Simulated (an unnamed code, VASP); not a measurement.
# One calculation of HfSiO4, two programs

```xyz
6
Lattice="3.2061 0.0000 0.0000 0.0000 3.2061 0.0000 0.0000 0.0000 6.2057" Properties=species:S:1:pos:R:3 pbc="T T T"
Hf    1.6031    1.6031    3.1028
Si    0.0000    0.0000    0.0000
O     0.0000    0.0000    4.2202
O     0.0000    0.0000    1.9855
O     1.6031    0.0000    0.0000
O     0.0000    1.6031    0.0000
```

Change from the starting cell: species swapped into the AlTlF4 type (P4/mmm, No. 123).

Alike in both runs: task relaxation of cell and atoms; functional PBE; k mesh 12 × 12 × 6; occupations gaussian, width 0.1 eV; no spin polarisation.

|  | VASP | unnamed code |
| --- | --- | --- |
| version | VASP 6.6.1 | unnamed code |
| potentials or method | VASP PAW PBE potentials, release 64 (Hf_pv, Si, O) | scalar-relativistic, plane waves, PAW |
| plane-wave cutoff (eV) | 600 | 420 |
| valence electrons in the cell | 38 | 54 |

```tsv
	VASP	unnamed code	unnamed code less VASP
gap on the k mesh at the Fermi level, each at its own relaxed structure (eV)	none	none	-
relaxed volume (Å³/atom)	10.59	10.65	+0.053
relaxed length of the cell vector where the two differ most in proportion (Å)	6.200	6.214	+0.0141
```

A gap of «none» marks a metal or a gap that the smearing closes. VASP's potentials hold 38 valence electrons a cell and the unnamed code's 54, so a difference there can come from the potentials and not from the codes.

Neither program's run includes spin-orbit coupling.

Time and hardware:

- unnamed code: 162 s of wall time on 1 thread of an Intel Xeon Platinum 8259CL (Skylake/Cascade Lake), started by `dft run input.yaml --threads 1 --pin off --max-ram 2560MiB --backend cpu --events-out ev --progress --plain --runs-dir out`.

Each run was timed once on a shared host, so it is rough. The unnamed code's time covers its whole relaxation, of 8 steps. The unnamed code was a development build.
